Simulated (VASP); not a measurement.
# C in VASP: relaxation of the atoms with PBE+D3(BJ)

Aim: the relaxation of the atoms of C with PBE+D3(BJ).

Everything below comes from runs of VASP 6.6.1. Logs are shortened: lines on timing, memory, paths and dates and some standing lists are left out, and cuts for length are marked.

## 1. The cell of the first run

The cell holds a slab with vacuum, 8 atoms: a = 2.465 Å, b = 4.413 Å, c = 19.444 Å, α = 90.00°, β = 90.00°, γ = 90.11°.

## 2. Relaxation of the atoms, PBE+D3(BJ)

INCAR reads:

```
  ALGO = Normal
  DIPOL = 0.5 0.5 0.500
  EDIFF = 1E-7
  EDIFFG = -0.03
  ENCUT = 520
  GGA = PE
  IBRION = 2
  IDIPOL = 3
  ISIF = 2
  ISMEAR = 0
  IVDW = 12
  LASPH = True
  LCHARG = False
  LDIPOL = True
  LREAL = False
  LWAVE = False
  NELM = 100
  NSW = 70
  PREC = Accurate
  SIGMA = 0.05
```

KPOINTS reads:

```
k-points
0
Gamma
  11 6 1
```

POSCAR reads:

```
C
1.0
    2.4649433565      0.0000000000      0.0000000000
   -0.0081547558      4.4132984516      0.0000000000
    0.0000000000      0.0000000000     19.4440037496
C
8
Selective dynamics
Direct
    0.7491368170      0.7405378974      0.3600081593  F F F
    0.2487948182      0.6365956441      0.3879837062  F F F
    0.2481026346      0.4291046681      0.4440108708  F F F
    0.7477606358      0.3251624149      0.4719864177  F F F
    0.7470684522      0.1176714389      0.5280135823  T T T
    0.2467264535      0.0137291856      0.5559891292  T T T
    0.2460342699      0.8062382096      0.6120162938  T T T
    0.7456922711      0.7022959564      0.6399918407  T T T
```

Potentials or basis: VASP PAW PBE potentials, release 64 (C).

On the command line:

```console
> cat potpaw_PBE.64/C/POTCAR > POTCAR
> mpirun -np 1 vasp_std > vasp.out
```

OUTCAR:

```text
EDIFF = 1E-7
   EDIFFG = -0.03
   ENCUT = 520
   GGA = PE
   IBRION = 2
   ISIF = 2
   ISMEAR = 0
   IVDW = 12
   LASPH = True
   LREAL = False
   NELM = 100
   NSW = 70
   PREC = Accurate
 IVDW          = 12

 ion  position               nearest neighbor table
   1  0.749  0.741  0.360-   2 1.42   2 1.42
   2  0.249  0.637  0.388-   1 1.42   1 1.42   3 1.42
   3  0.248  0.429  0.444-   4 1.42   4 1.42   2 1.42
   4  0.748  0.325  0.472-   3 1.42   3 1.42   5 1.42
   5  0.747  0.118  0.528-   6 1.42   6 1.42   4 1.42
   6  0.247  0.014  0.556-   5 1.42   5 1.42   7 1.42
   7  0.246  0.806  0.612-   8 1.42   8 1.42   6 1.42
   8  0.746  0.702  0.640-   7 1.42   7 1.42

  LATTYP: Found a simple monoclinic cell.
 ALAT       =     2.4649433565
 B/A-ratio  =     7.8882152396
 C/A-ratio  =     1.7904289663
 COS(beta)  =    -0.0018477658

  Lattice vectors:

 A1 = (   2.4649433565,   0.0000000000,   0.0000000000)
 A2 = (   0.0000000000,   0.0000000000, -19.4440037496)
 A3 = (  -0.0081547558,   4.4132984516,   0.0000000000)

Analysis of symmetry for initial positions (statically):
=====================================================================
 Subroutine PRICEL returns:
 Original cell was already a primitive cell.

 Routine SETGRP: Setting up the symmetry group for a
 simple monoclinic supercell.

 Subroutine GETGRP returns: Found  2 space group operations
 (whereof  1 operations were pure point group operations)
 out of a pool of  4 trial point group operations.

The static configuration has the point symmetry C_1 .
 The point group associated with its full space group is S_2 .

Analysis of symmetry for dynamics (positions and initial velocities):
=====================================================================
 Subroutine PRICEL returns:
 Original cell was already a primitive cell.

 Routine SETGRP: Setting up the symmetry group for a
 simple monoclinic supercell.

 Subroutine GETGRP returns: Found  2 space group operations
 (whereof  1 operations were pure point group operations)
 out of a pool of  4 trial point group operations.

The dynamic configuration has the point symmetry C_1 .
 The point group associated with its full space group is S_2 .

Analysis of constrained symmetry for selective dynamics:
=====================================================================
 Subroutine PRICEL returns:
 Original cell was already a primitive cell.
[... 150 lines left out ...]
   LRPA    =     F    only Hartree local field effects (RPA)
 conjugate gradient relaxation of ions
 non-spin polarized calculation
 Gauss-broadening in eV      SIGMA  =   0.05
  energy-cutoff  :      520.00
  volume of cell :      211.52
 maximum number of plane-waves:      5750
   NGX =  9   NGY = 17   NGZ = 73

--------------------------------------- Ionic step        1  -------------------------------------------

 number of electron      32.0000007 magnetization

 Free energy of the ion-electron system (eV)
  ---------------------------------------------------
  ext. energy  EPLUGINS =         0.00000000
  ---------------------------------------------------
  free energy    TOTEN  =       -67.06934307 eV

  energy without entropy =      -67.05352928  energy(sigma->0) =      -67.06143617

------------------------ aborting loop because EDIFF is reached ----------------------------------------

 vacuum level on the upper side and lower side of the slab       (xc-potential included)        -0.076        -0.078

 Edisp (eV)   -0.91911

 E8    (eV) :    -0.2727

  FORCE on cell =-STRESS in cart. coord.  units (eV):
  Direction    XX          YY          ZZ          XY          YZ          ZX
  --------------------------------------------------------------------------------------
  -------------------------------------------------------------------------------------
  Total      -0.35368    -0.04599     0.18683     0.00175    -0.45899     0.00122
  in kB      -2.67894    -0.34832     1.41517     0.01329    -3.47665     0.00925
  external pressure =       -0.54 kB  Pullay stress =        0.00 kB
[... 115 lines left out ...]
  FREE ENERGIE OF THE ION-ELECTRON SYSTEM (eV)
  ---------------------------------------------------
  free  energy   TOTEN  =       -68.0972961470 eV

  energy  without entropy=      -68.0838321337  energy(sigma->0) =      -68.09056414

 dipolmoment           0.000000      0.000000      0.011456 electrons x Angstroem

[... ionic steps 4 to 13 ...]

--------------------------------------- Ionic step       14  -------------------------------------------

 number of electron      32.0000006 magnetization

------------------------ aborting loop because EDIFF is reached ----------------------------------------
[... 87 lines left out ...]
--------------------------------------- Ionic step       16  -------------------------------------------

 number of electron      32.0000006 magnetization

 dipolmoment           0.000000      0.000000     -0.030192 electrons x Angstroem

 Free energy of the ion-electron system (eV)
  ---------------------------------------------------
  ext. energy  EPLUGINS =         0.00000000
  ---------------------------------------------------
  free energy    TOTEN  =       -67.18658521 eV

  energy without entropy =      -67.17304883  energy(sigma->0) =      -67.17981702

 E-fermi :  -2.6324     XC(G=0):  -4.2656

 val. band max:       -2.6403030405   @ k =   0.2727   0.5000   0.0000
 cond. band min:      -2.6180100660   @ k =  -0.0909   0.3333   0.0000
 fundamental gap:      0.0222929745
 Fermi energy:        -2.6323787284

 k-point     1 :       0.0000    0.0000    0.0000
  band No.  band energies     occupation
      1     -21.6948      2.00000
      2     -20.5708      2.00000
      3     -18.9335      2.00000
      4     -17.0969      2.00000
      5     -13.6563      2.00000
      6     -10.7125      2.00000
[... 565 lines left out ...]
     20       0.1934      0.00000
     21       1.0918      0.00000

 [... further k-points ...]

------------------------ aborting loop because EDIFF is reached ----------------------------------------

 vacuum level on the upper side and lower side of the slab       (xc-potential included)        -0.267         0.223

 Edisp (eV)   -0.92003

 E8    (eV) :    -0.2730

  FORCE on cell =-STRESS in cart. coord.  units (eV):
  Direction    XX          YY          ZZ          XY          YZ          ZX
  --------------------------------------------------------------------------------------
  -------------------------------------------------------------------------------------
  Total       1.32178    -0.37979    -0.22798     0.00274    -0.12339     0.00006
  in kB      10.01182    -2.87671    -1.72684     0.02074    -0.93463     0.00048
  external pressure =        1.80 kB  Pullay stress =        0.00 kB
[... 23 lines left out ...]
  FREE ENERGIE OF THE ION-ELECTRON SYSTEM (eV)
  ---------------------------------------------------
  free  energy   TOTEN  =       -68.1066193214 eV

  energy  without entropy=      -68.0930829414  energy(sigma->0) =      -68.09985113

 reached required accuracy - stopping structural energy minimisation

 vacuum level on the upper side and lower side of the slab         3.205         3.708
```

OSZICAR:

```text
N       E                     dE             d eps       ncg     rms          rms(c)
DAV:   1     0.254602005206E+03    0.25460E+03   -0.13344E+04  1436   0.122E+03
DAV:   2    -0.383392445828E+02   -0.29294E+03   -0.28477E+03  2162   0.275E+02
DAV:   3    -0.704262767853E+02   -0.32087E+02   -0.31469E+02  1678   0.103E+02
DAV:   4    -0.713384647267E+02   -0.91219E+00   -0.90609E+00  1773   0.213E+01
[... 225 lines left out ...]
DAV:   2    -0.671865978130E+02   -0.14493E-04   -0.11186E-04  1593   0.797E-02    0.388E-02
DAV:   3    -0.671865935969E+02    0.42161E-05   -0.93848E-06  1733   0.395E-02    0.330E-02
DAV:   4    -0.671865843934E+02    0.92035E-05   -0.59404E-06  1543   0.271E-02    0.399E-03
DAV:   5    -0.671865851585E+02   -0.76504E-06   -0.21648E-06  1533   0.106E-02    0.216E-03
DAV:   6    -0.671865852119E+02   -0.53383E-07   -0.13898E-07  1169   0.276E-03
  16 F= -.68106619E+02 E0= -.68099851E+02  d E =-.569015E-04
```

CONTCAR:

```text
C
   1.00000000000000
     2.4649433565000001    0.0000000000000000    0.0000000000000000
    -0.0081547558000000    4.4132984516000002    0.0000000000000000
     0.0000000000000000    0.0000000000000000   19.4440037496000002
  C
     8
Selective dynamics
Direct
     0.7491368170000001    0.7405378974000030    0.3600081593000013   F   F   F
     0.2487948181999968    0.6365956440999980    0.3879837062000036   F   F   F
     0.2481026346000021    0.4291046681000026    0.4440108707999997   F   F   F
     0.7477606357999989    0.3251624148999994    0.4719864177000019   F   F   F
     0.7470747215583287    0.1169851307091880    0.5289913675063417   T   T   T
     0.2467627058387941    0.0151864472125963    0.5564744796775521   T   T   T
     0.2460353505318014    0.7973958179438539    0.6141659981146632   T   T   T
     0.7457273628604045    0.7033370017493412    0.6380315724052926   T   T   T

  0.00000000E+00  0.00000000E+00  0.00000000E+00
  0.00000000E+00  0.00000000E+00  0.00000000E+00
  0.00000000E+00  0.00000000E+00  0.00000000E+00
  0.00000000E+00  0.00000000E+00  0.00000000E+00
  0.00000000E+00  0.00000000E+00  0.00000000E+00
  0.00000000E+00  0.00000000E+00  0.00000000E+00
  0.00000000E+00  0.00000000E+00  0.00000000E+00
  0.00000000E+00  0.00000000E+00  0.00000000E+00
```

It took 32 min on 1 thread of Intel Xeon Platinum 8375C at 2.90GHz (Ice Lake), shared host; peak memory 0.37 GiB.

Results:

- Free energy: -68.1066 eV
- Energy gained by relaxing: 14.8 meV/atom
- Ionic steps: 16
- Band gap on the k mesh: zero (bands 16 and 17 overlap by 0.28 eV)
- Dispersion energy per atom: -0.115 eV

Step by step:
```csv
step,energy change (eV),largest force on free atoms (eV/Å),pressure (GPa)
1,0.0000,2.9689,-0.05
2,0.2183,3.2702,1.33
3,-0.1088,0.7850,0.22
4,-0.1032,0.9702,0.43
5,-0.1159,0.3485,0.30
6,-0.1162,0.2994,0.33
7,-0.1172,0.0667,0.32
8,-0.1174,0.0538,0.30
9,-0.1178,0.0389,0.24
10,-0.1175,0.1058,0.12
11,-0.1178,0.0544,0.20
12,-0.1179,0.0645,0.19
13,-0.1179,0.0512,0.19
14,-0.1181,0.0382,0.19
15,-0.1181,0.0360,0.18
16,-0.1182,0.0258,0.18
```

Final structure:
```
C
1.0
     2.46494    0.00000    0.00000
    -0.00815    4.41330    0.00000
     0.00000    0.00000   19.44400
C
8
Direct
  0.74914 0.74054 0.36001
  0.24879 0.63660 0.38798
  0.24810 0.42910 0.44401
  0.74776 0.32516 0.47199
  0.74707 0.11699 0.52899
  0.24676 0.01519 0.55647
  0.24604 0.79740 0.61417
  0.74573 0.70334 0.63803
```

Levels at points of the mesh, in eV from the Fermi level:
| k point | band 13 | band 14 | band 15 | band 16 | band 17 | band 18 | band 19 | band 20 |
| --- | --- | --- | --- | --- | --- | --- | --- | --- |
| (0.00, 0.00, 0.00) | -4.22 | -3.19 | -3.11 | -0.10 | 0.26 | 3.10 | 5.27 | 5.55 |
| (0.00, 0.50, 0.00) | -3.87 | -3.13 | -2.31 | -0.03 | 0.36 | 3.44 | 5.71 | 6.54 |

The gap in the log of VASP goes by the Fermi energy; the results here count the filled bands.